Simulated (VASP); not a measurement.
# MgO2 (I4/mcm) in VASP: single point with r2SCAN

Aim: the single point of MgO2 with r2SCAN.

Program: VASP 6.6.1. These are calculated values, not measurements. Logs are shortened: lines on timing, memory, paths and dates and some standing lists are left out, and cuts for length are marked.

### 1 The cell of the first run

It takes space group I4/mcm (No. 140, tetragonal). The conventional cell has a = 4.341 Å, b = 4.341 Å, c = 5.313 Å, α = 90.00°, β = 90.00°, γ = 90.00°. Mg (site symmetry 422) has 8 O at 2.18 Å and 2 Mg at 2.66 Å within 2.9 Å. Within 2.0 Å of O (site symmetry m2m) lie 1 O at 1.48 Å.

### 2 Single point, r2SCAN (8.34 Å³/atom)

Input file POSCAR:

```
MgO2
1.0
   -2.1705583324      2.1705583324      2.6563822956
    2.1705583324     -2.1705583324      2.6563822956
    2.1705583324      2.1705583324     -2.6563822956
Mg O
2 4
Direct
    0.2500000000      0.2500000000      0.0000000000
    0.7500000000      0.7500000000      0.0000000000
    0.1202963794      0.6202963794      0.7405927588
    0.6202963794      0.8797036206      0.5000000000
    0.8797036206      0.3797036206      0.2594072412
    0.3797036206      0.1202963794      0.5000000000
```

Input file INCAR.step1:

```
SYSTEM = MgO2
ALGO = Normal ; EDIFF = 1E-5
ENCUT = 920 ; GGA = PE
GGA_COMPAT = .False. ; ISMEAR = 0
LASPH = .True. ; LCHARG = .False.
LREAL = .False. ; LWAVE = .True.
NBANDS = 31 ; NELM = 120
PREC = Accurate ; SIGMA = 0.02
```

Input file INCAR.step2:

```
SYSTEM = MgO2
ALGO = Normal ; EDIFF = 1E-6
ENCUT = 920 ; GGA_COMPAT = .False.
ISIF = 2 ; ISMEAR = 0
ISTART = 1 ; LASPH = .True.
LCHARG = .False. ; LMIXTAU = .True.
LREAL = .False. ; LWAVE = .False.
METAGGA = R2SCAN ; NBANDS = 31
NELM = 120 ; PREC = Accurate
SIGMA = 0.02
```

Input file KPOINTS:

```
k-points
0
Gamma
  8 8 8
  0 0 0
```

Potentials or basis: VASP PAW PBE potentials, release 64 (Mg_sv, O).

On the command line:

```console
cat potpaw_PBE.64/Mg_sv/POTCAR potpaw_PBE.64/O/POTCAR > POTCAR
cp INCAR.step1 INCAR
mpirun -np 1 vasp_std > vasp.out
cp INCAR.step2 INCAR
mpirun -np 1 vasp_std > vasp.out
```

OUTCAR:

```text
SYSTEM = MgO2
   EDIFF = 1E-6
   ENCUT = 920
   ISIF = 2
   ISMEAR = 0
   ISTART = 1
   LASPH = .True.
   LREAL = .False.
   METAGGA = R2SCAN
   NELM = 120
   PREC = Accurate

 ion  position               nearest neighbor table
   1  0.250  0.250  0.000-
   2  0.750  0.750  0.000-
   3  0.120  0.620  0.741-   5 1.48
   4  0.620  0.880  0.500-   6 1.48
   5  0.880  0.380  0.259-   3 1.48
   6  0.380  0.120  0.500-   4 1.48

  LATTYP: Found a body centered tetragonal cell.
 ALAT       =     4.3411166648
 C/A-ratio  =     1.2238244216

  Lattice vectors:

 A1 = (  -2.1705583324,   2.1705583324,   2.6563822956)
 A2 = (   2.1705583324,  -2.1705583324,   2.6563822956)
 A3 = (   2.1705583324,   2.1705583324,  -2.6563822956)

Analysis of symmetry for initial positions (statically):
=====================================================================
 Subroutine PRICEL returns:
 Original cell was already a primitive cell.

 Routine SETGRP: Setting up the symmetry group for a
 body centered tetragonal supercell.

 Subroutine GETGRP returns: Found 16 space group operations
 (whereof  8 operations were pure point group operations)
 out of a pool of 16 trial point group operations.

The static configuration has the point symmetry C_4h.
 The point group associated with its full space group is D_4h.

Analysis of symmetry for dynamics (positions and initial velocities):
=====================================================================
 Subroutine PRICEL returns:
 Original cell was already a primitive cell.

 Routine SETGRP: Setting up the symmetry group for a
 body centered tetragonal supercell.

 Subroutine GETGRP returns: Found 16 space group operations
 (whereof  8 operations were pure point group operations)
 out of a pool of 16 trial point group operations.

The dynamic configuration has the point symmetry C_4h.
 The point group associated with its full space group is D_4h.

 Subroutine INISYM returns: Found 16 space group operations
 (whereof  8 operations are pure point group operations),
 and found     1 'primitive' translations

----------------------------------------------------------------------------------------

                                     Primitive cell

  volume of cell :      50.0603

  direct lattice vectors                    reciprocal lattice vectors
    -2.170558332  2.170558332  2.656382296     0.000000000  0.230355477  0.188225919
     2.170558332 -2.170558332  2.656382296     0.230355477  0.000000000  0.188225919
     2.170558332  2.170558332 -2.656382296     0.230355477  0.230355477  0.000000000

  length of vectors
     4.059435164  4.059435164  4.059435164     0.297477129  0.297477129  0.325771840

  position of ions in fractional coordinates (direct lattice)
     0.250000000  0.250000000  0.000000000
     0.750000000  0.750000000  0.000000000
     0.120296379  0.620296379  0.740592759
     0.620296379  0.879703621  0.500000000
     0.879703621  0.379703621  0.259407241
     0.379703621  0.120296379  0.500000000

  ion indices of the primitive-cell ions
   primitive index   ion index
                 1           1
                 2           2
                 3           3
                 4           4
                 5           5
                 6           6

----------------------------------------------------------------------------------------

 KPOINTS: k-points

Automatic generation of k-mesh.
 Grid dimensions read from file:
 generate k-points for:    8    8    8

 Generating k-lattice:

  Cartesian coordinates                     Fractional coordinates (reciprocal lattice)
     0.000000000  0.028794435  0.023528240     0.125000000  0.000000000  0.000000000
     0.028794435  0.000000000  0.023528240     0.000000000  0.125000000  0.000000000
     0.028794435  0.028794435  0.000000000     0.000000000  0.000000000  0.125000000

  Length of vectors
     0.037184641  0.037184641  0.040721480

  Shift w.r.t. Gamma in fractional coordinates (k-lattice)
     0.000000000  0.000000000  0.000000000

 Subroutine IBZKPT returns following result:
 ===========================================

 Found     59 irreducible k-points:

 Following reciprocal coordinates:
            Coordinates               Weight
  0.000000  0.000000  0.000000      1.000000
  0.125000  0.000000  0.000000      8.000000
  0.250000  0.000000  0.000000      8.000000
  0.375000  0.000000 -0.000000      8.000000
  0.500000  0.000000  0.000000      4.000000
  0.125000  0.125000  0.000000      8.000000
[... 16 lines left out ...]
  0.250000  0.125000  0.125000     16.000000
  0.375000  0.125000  0.125000      8.000000
 [... further k-points ...]
   k-points           NKPTS =     59   k-points in BZ     NKDIM =     59   number of bands    NBANDS=     31
   number of dos      NEDOS =    301   number of ions     NIONS =      6
   total plane-waves  NPLWV =  64000
   dimension x,y,z NGX =    40 NGY =   40 NGZ =   40
   dimension x,y,z NGXF=    80 NGYF=   80 NGZF=   80
   ions per type =               2   4
   NGX,Y,Z   is equivalent  to a cutoff of  16.38, 16.38, 16.38 a.u.
   NGXF,Y,Z  is equivalent  to a cutoff of  32.76, 32.76, 32.76 a.u.
 SYSTEM =  MgO2
   PREC   = accura    normal or accurate (medium, high low for compatibility)
   ISTART =      1    job   : 0-new  1-cont  2-samecut
   ICHARG =      0    charge: 1-file 2-atom 10-const
   ISPIN  =      1    spin polarized calculation?
   LNONCOLLINEAR =      F non collinear calculations
   LSORBIT =      F    spin-orbit coupling
   LASPH  =      T    aspherical Exc in radial PAW
   ENCUT  =  920.0 eV  67.62 Ry    8.22 a.u.  10.04 10.04 10.04*2*pi/ulx,y,z
   NELM   =    120;   NELMIN=  2; NELMDL=  0     # of ELM steps
   EDIFF  = 0.1E-05   stopping-criterion for ELM
   LREAL  =      F    real-space projection
   EDIFFG = 0.1E-04   stopping-criterion for IOM
   NSW    =      0    number of steps for IOM
   IBRION =     -1    ionic relax: 0-MD 1-quasi-New 2-CG
   NFREE  =      0    steps in history (QN), initial steepest desc. (CG)
   ISIF   =      2    stress and relaxation
   ISYM   =      2    0-nonsym 1-usesym 2-fastsym
   POTIM  = 0.5000    time-step for ionic-motion
   TEBEG  =    0.0;   TEEND  =   0.0 temperature during run
   PSTRESS=    0.0 pullay stress
   NELECT =      44.0000    total number of electrons
   NUPDOWN=      -1.0000    fix difference up-down
   EMIN   =  10.00;   EMAX   =-10.00  energy-range for DOS
   EFERMI =   0.00;   METHOD = LEGACY
   ISMEAR =     0;   SIGMA  =   0.02  broadening in eV -4-tet -1-fermi 0-gaus
   EFERMI_NEDOS =   21; number of points for ismear=-14 and -15
   IALGO  =     38    algorithm
   IMIX   =      4    mixing-type and parameters
     AMIX     =   0.40;   BMIX     =  1.00
     AMIX_MAG =   1.60;   BMIX_MAG =  1.00
  volume/ion in A,a.u.               =       8.34        56.30
  Fermi-wavevector in a.u.,A,eV,Ry     =   1.568175  2.963421 33.459083  2.459173
  Thomas-Fermi vector in A             =   2.670245
   LORBIT       =      0    0 simple, 1 ext, 2 COOP (PROOUT), +10 PAW based schemes
   METAGGA = R2SCAN    functional components
   LHFCALC =     F    Hartree Fock is set to
   AEXX    =    0.0000 exact exchange contribution
   IVDW    =     0    specifies the selected vdW correction
   LEPSILON=     F    determine dielectric tensor
   LRPA    =     F    only Hartree local field effects (RPA)
 non-spin polarized calculation
 Gauss-broadening in eV      SIGMA  =   0.02
  energy-cutoff  :      920.00
  volume of cell :       50.06
 maximum number of plane-waves:      3193
   NGX = 21   NGY = 21   NGZ = 21

 number of electron      44.0000006 magnetization

 Free energy of the ion-electron system (eV)
  ---------------------------------------------------
  ext. energy  EPLUGINS =         0.00000000
  ---------------------------------------------------
  free energy    TOTEN  =       -42.31354751 eV

  energy without entropy =      -42.31354751  energy(sigma->0) =      -42.31354751

 E-fermi :   4.9338     XC(G=0): -12.4696

 val. band max:        4.8551331202   @ k =   0.5000   0.5000   0.5000
 cond. band min:       8.4909055809   @ k =  -0.2500   0.2500   0.2500
 fundamental gap:      3.6357724607
 Fermi energy:         4.9337576574

 k-point     1 :       0.0000    0.0000    0.0000
  band No.  band energies     occupation
      1     -72.4979      2.00000
      2     -72.4835      2.00000
      3     -37.6955      2.00000
      4     -37.6047      2.00000
      5     -37.6047      2.00000
      6     -37.5953      2.00000
[... 23 lines left out ...]
     30      19.0937      0.00000
     31      19.1454      0.00000

 k-point     2 :       0.1250    0.0000    0.0000
  band No.  band energies     occupation
      1     -72.4974      2.00000
      2     -72.4840      2.00000
      3     -37.6917      2.00000
      4     -37.6045      2.00000
      5     -37.6045      2.00000
      6     -37.5960      2.00000
[... 23 lines left out ...]
     30      18.8562      0.00000
     31      19.1052      0.00000

 k-point     3 :       0.2500    0.0000    0.0000
  band No.  band energies     occupation
      1     -72.4958      2.00000
      2     -72.4856      2.00000
      3     -37.6807      2.00000
      4     -37.6046      2.00000
      5     -37.6041      2.00000
      6     -37.6037      2.00000
[... 23 lines left out ...]
     30      18.4358      0.00000
     31      19.2731      0.00000

 k-point     4 :       0.3750    0.0000   -0.0000
  band No.  band energies     occupation
      1     -72.4935      2.00000
      2     -72.4879      2.00000
      3     -37.6640      2.00000
      4     -37.6228      2.00000
      5     -37.6033      2.00000
      6     -37.6027      2.00000
[... 635 lines left out ...]
     30      18.1626      0.00000
     31      20.0798      0.00000

 k-point    23 :       0.2500    0.1250    0.1250
  band No.  band energies     occupation
      1     -72.4933      2.00000
      2     -72.4881      2.00000
      3     -37.6644      2.00000
      4     -37.6223      2.00000
      5     -37.6123      2.00000
      6     -37.6119      2.00000
[... 23 lines left out ...]
     30      17.4620      0.00000
     31      20.8935      0.00000

 k-point    24 :       0.3750    0.1250    0.1250
  band No.  band energies     occupation
      1     -72.4907      2.00000
      2     -72.4907      2.00000
      3     -37.6436      2.00000
      4     -37.6436      2.00000
      5     -37.6132      2.00000
      6     -37.6132      2.00000
[... 23 lines left out ...]
     30      17.0992      0.00000
     31      21.5237      0.00000

 [... further k-points ...]

------------------------ aborting loop because EDIFF is reached ----------------------------------------

  FORCE on cell =-STRESS in cart. coord.  units (eV):
  Direction    XX          YY          ZZ          XY          YZ          ZX
  --------------------------------------------------------------------------------------
  -------------------------------------------------------------------------------------
  Total        1.9768193      1.9768193      1.6310182      0.0000000      0.0000000      0.0000000
  in kB       63.2679938     63.2679938     52.2006493      0.0000000      0.0000000      0.0000000
  external PRESSURE =      59.5788790 kB  Pullay stress =       0.0000000 kB

 VOLUME and BASIS-vectors are now :
 -----------------------------------------------------------------------------
  energy-cutoff  :      920.00
  volume of cell :       50.06
      direct lattice vectors                 reciprocal lattice vectors
    -2.170558332  2.170558332  2.656382296     0.000000000  0.230355477  0.188225919
     2.170558332 -2.170558332  2.656382296     0.230355477  0.000000000  0.188225919
     2.170558332  2.170558332 -2.656382296     0.230355477  0.230355477  0.000000000

 POSITION                                       TOTAL-FORCE (eV/Angst)
 -----------------------------------------------------------------------------------
      0.00000      0.00000      1.32819        -0.000000     -0.000000     -0.000000
      0.00000      0.00000      3.98457         0.000000     -0.000000     -0.000000
      2.69278      0.52222      0.00000         0.155540      0.155540      0.000000
      1.64834      0.52222      2.65638        -0.155540      0.155540     -0.000000
     -0.52222      1.64834      2.65638        -0.155540     -0.155540     -0.000000
      0.52222      1.64834      0.00000         0.155540     -0.155540     -0.000000
 -----------------------------------------------------------------------------------
    total drift:                               -0.000000     -0.000000      0.000000

  FREE ENERGIE OF THE ION-ELECTRON SYSTEM (eV)
  ---------------------------------------------------
  free  energy   TOTEN  =       -42.3135475134 eV

  energy  without entropy=      -42.3135475134  energy(sigma->0) =      -42.31354751
```

Run time: 5.5 min. Hardware: 1 thread of Intel Xeon 6975P-C (Granite Rapids), shared host; peak memory 0.36 GiB.

What came out:

| Quantity | Value |
| --- | --- |
| Free energy | -42.3135 eV |
| Pressure | 6.0 GPa |
| Largest force | 0.220 eV/Å |
| Band gap on the k mesh | 3.64 eV (least direct gap 4.52 eV) |

Forces on the atoms (eV/Å):
```
Mg   0.000  0.000  0.000
Mg   0.000  0.000  0.000
O    0.156  0.156  0.000
O   -0.156  0.156  0.000
O   -0.156 -0.156  0.000
O    0.156 -0.156  0.000
```

Caveat: the cell stands under pressure; the PAW data sets were made with another functional, which shifts forces and pressure a little. A k mesh can miss the band edges.
